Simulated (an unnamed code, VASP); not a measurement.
Two plane-wave programs on Re

The input POSCAR:

```
Re
1.0
    2.7598270443      0.0000000000      0.0000000000
   -1.3799135221      2.3900803304      0.0000000000
    0.0000000000      0.0000000000      4.4572270891
Re
2
Direct
    0.3333333333      0.6666666667      0.2500000000
    0.6666666667      0.3333333333      0.7500000000
```

The input INCAR.step1:

```
SYSTEM = Re
ALGO     = Normal         ! electronic algorithm
EDIFF    = 1E-4           ! SCF threshold, eV
ENCUT    = 520            ! plane-wave cutoff, eV
GGA      = PE             ! functional
ISMEAR   = 1              ! smearing method
LASPH    = .True.         ! aspherical terms in the spheres
LCHARG   = .False.        ! write CHGCAR
LREAL    = .False.        ! projectors in reciprocal space
LWAVE    = .True.         ! write WAVECAR
NBANDS   = 14             ! bands
NELM     = 60             ! most SCF steps
PREC     = Accurate       ! precision mode
SIGMA    = 0.3            ! smearing width, eV
```

The input INCAR.step2:

```
SYSTEM = Re
ALGO     = Normal         ! electronic algorithm
EDIFF    = 1E-7           ! SCF threshold, eV
ENCUT    = 520            ! plane-wave cutoff, eV
ISIF     = 2              ! what is computed and relaxed
ISMEAR   = 1              ! smearing method
ISTART   = 1            
LASPH    = .True.         ! aspherical terms in the spheres
LCHARG   = .False.        ! write CHGCAR
LMIXTAU  = .True.       
LREAL    = .False.        ! projectors in reciprocal space
LWAVE    = .False.        ! write WAVECAR
METAGGA  = R2SCAN         ! meta-GGA
NBANDS   = 14             ! bands
NELM     = 60             ! most SCF steps
PREC     = Accurate       ! precision mode
SIGMA    = 0.3            ! smearing width, eV
```

File KPOINTS:

```
k-points
0
Gamma
  13 13 7
  0 0 0
```

Input for the unnamed code:

```yaml
crystal:
  lattice:
    - [2.7598270443, 0.0, 0.0]
    - [-1.3799135221, 2.3900803304, 0.0]
    - [0.0, 0.0, 4.4572270891]
  atoms:
    - { symbol: Re, position: [0.3333333333, 0.6666666667, 0.25] }
    - { symbol: Re, position: [0.6666666667, 0.3333333333, 0.75] }
hamiltonian:
  xc: r2scan
  pseudopotentials:
    kind: paw
    paw:
      Re: "pseudopotentials/Re.paw"
basis:
  ecutwfc: 500
  fft_grid_basis: typed
kpoints:
  mp_grid: { grid: [13, 13, 7], shift: [0, 0, 0] }
magnetization:
  spin_polarized: false
scf:
  occupations: { method: methfessel_paxton, width: 0.3 }
  lower_state_search: "off"
output:
  stress: true
  write_density: true
  write_potential: true
  elf: true
  volumetric_format: npy
```

Alike in both runs: task single point; functional r2SCAN; k mesh 13 × 13 × 7; occupations methfessel-paxton of order 1, width 0.3 eV; no spin polarisation.

|  | VASP | unnamed code |
| --- | --- | --- |
| version | VASP 6.6.1 | unnamed code |
| potentials or method | VASP PAW PBE potentials, release 64 (Re) | plane waves (500 eV) with PAW, scalar-relativistic |
| plane-wave cutoff (eV) | 520 | 500 |
| valence electrons in the cell | 14 | 30 |

VASP gave:

- pressure (GPa): -0.2
- traceless stress, the component that is largest in VASP (GPa): 0.13

Q: Estimate the unnamed code's values.

A: Pressure (GPa): -0.2; traceless stress, the component that is largest in VASP (GPa): 0.21.

VASP's potentials were made for PBE, not for r2SCAN. The functional is the same, so the differences come from potentials, cutoffs and numerics. VASP's potentials hold 14 valence electrons a cell and the unnamed code's 30, so a difference there can come from the potentials and not from the codes.

Neither program's run includes spin-orbit coupling.

Time and hardware:

|  | unnamed code | VASP |
| --- | --- | --- |
| wall time | 4.9 s | not given |
| run on | 2 threads | 1 core |
| processor | Arm Neoverse V1 | Intel Xeon 6975P-C (Granite Rapids) |
| launch command | `dft run input.yaml --threads 2 --pin off --max-ram 5120MiB --backend cpu --events-out ev --progress --plain --runs-dir out` | `mpirun -np 1 vasp_std > vasp.out` |

Each run was timed once on a host shared with other jobs, which can slow it. A time includes anything else that the run computed. The unnamed code was a development build.
